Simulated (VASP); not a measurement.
A run of VASP 6.6.1 is set up as follows.

Contents of INCAR:

```
ALGO     = Normal         # electronic algorithm
DIPOL    = 0.5 0.5 0.500
EDIFF    = 1E-6           # SCF threshold, eV
ENCUT    = 400            # plane-wave cutoff, eV
GGA      = PE             # functional
GGA_COMPAT= F            
IDIPOL   = 3            
ISIF     = 2              # what is computed and relaxed
ISMEAR   = 0              # smearing method
IVDW     = 12             # dispersion correction
LASPH    = T              # aspherical terms in the spheres
LCHARG   = F              # write CHGCAR
LDIPOL   = T            
LREAL    = F              # projectors in reciprocal space
LWAVE    = F              # write WAVECAR
NBANDS   = 20             # bands
NELM     = 120            # most SCF steps
NELMDL   = -8           
PREC     = Accurate       # precision mode
SIGMA    = 0.02           # smearing width, eV
```

File KPOINTS:

```
k-points
0
Gamma
  9 9 1
```

POSCAR

```
SnS2
1.0
    3.7380000000      0.0000000000      0.0000000000
   -1.8690000000      3.2372029593      0.0000000000
    0.0000000000      0.0000000000     31.9155374534
S Sn
2 1
Direct
    0.0000000000      0.0000000000      0.4547229373
    0.6666666667      0.3333333333      0.5453057766
    0.3333333333      0.6666666667      0.5000146952
```

Potentials or basis: VASP PAW PBE potentials, release 64 (S, Sn_d).

Run with:

```console
$ cat potpaw_PBE.64/S/POTCAR potpaw_PBE.64/Sn_d/POTCAR > POTCAR
$ mpirun -np 1 vasp_std > vasp.out
```

Problem. What does it give for the largest force?

Solution. 0.128 eV/Å.

Problem. Estimate the band gap on the k mesh.

Solution. 1.72 eV, indirect (least direct gap 1.89 eV).

Forces on the atoms (eV/Å):
```
S    0.000  0.000 -0.128
S    0.000  0.000  0.128
Sn   0.000  0.000  0.000
```

Caveat: spin-orbit coupling is left out, which moves the levels of the heavy elements.

Run time: the PBE+D3(BJ) single point behind this (3 atoms in its input) needed 70 s (wall time) on one MPI rank of Intel Xeon 6975P-C (Granite Rapids). The host was shared with other jobs.
